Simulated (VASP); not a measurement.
Here is a VASP 6.6.1 calculation.

Contents of INCAR:

```
SYSTEM = TlNiF4
PREC     = Accurate       ! precision mode
ENCUT    = 520            ! plane-wave cutoff, eV
EDIFF    = 1E-7           ! SCF threshold, eV
ISMEAR   = -1             ! smearing method
SIGMA    = 0.1            ! smearing width, eV
LREAL    = .False.        ! projectors in reciprocal space
LASPH    = .True.         ! aspherical terms in the spheres
NELM     = 60             ! most SCF steps
ALGO     = Normal         ! electronic algorithm
ISIF     = 2              ! what is computed and relaxed
LWAVE    = .False.        ! write WAVECAR
LCHARG   = .True.         ! write CHGCAR
GGA      = PE             ! functional
LELF     = .True.         ! ELF
LVHAR    = .True.       
NBANDS   = 34             ! bands
```

Contents of KPOINTS:

```
regular mesh
0
Gamma
  5 5 3
  0 0 0
```

POSCAR

```
TlNiF4
1.0
    3.5903086600      0.0000000000      0.0000000000
    0.0000000000      3.5903086600      0.0000000000
    0.0000000000      0.0000000000      6.3101947800
Tl Ni F
1 1 4
Direct
    0.5000000000      0.5000000000      0.5000000000
    0.0000000000      0.0000000000      0.0000000000
    0.5000000000      0.0000000000      0.0000000000
    0.0000000000      0.5000000000      0.0000000000
    0.0000000000      0.0000000000      0.2737000000
    0.0000000000      0.0000000000      0.7263000000
```

Potentials or basis: VASP PAW PBE potentials, release 64 (Tl_d, Ni, F).

Command:

```bash
$ cat potpaw_PBE.64/Tl_d/POTCAR potpaw_PBE.64/Ni/POTCAR potpaw_PBE.64/F/POTCAR > POTCAR
$ mpirun -np 1 vasp_std > vasp.out
```

(1) Predict the largest force.

(2) Estimate the pressure.

## Answers

(1) 2.512 eV/Å.

(2) 16.7 GPa.

Caveat: an odd number of electrons without spin polarisation forces a metal; a magnetic or distorted state may lie lower; the run has no spin polarisation.

Run time: the PBE single point behind this (6 atoms in its input) needed 54 s on one MPI rank of AMD EPYC 7R43 (Zen 3). The host was shared with other jobs.
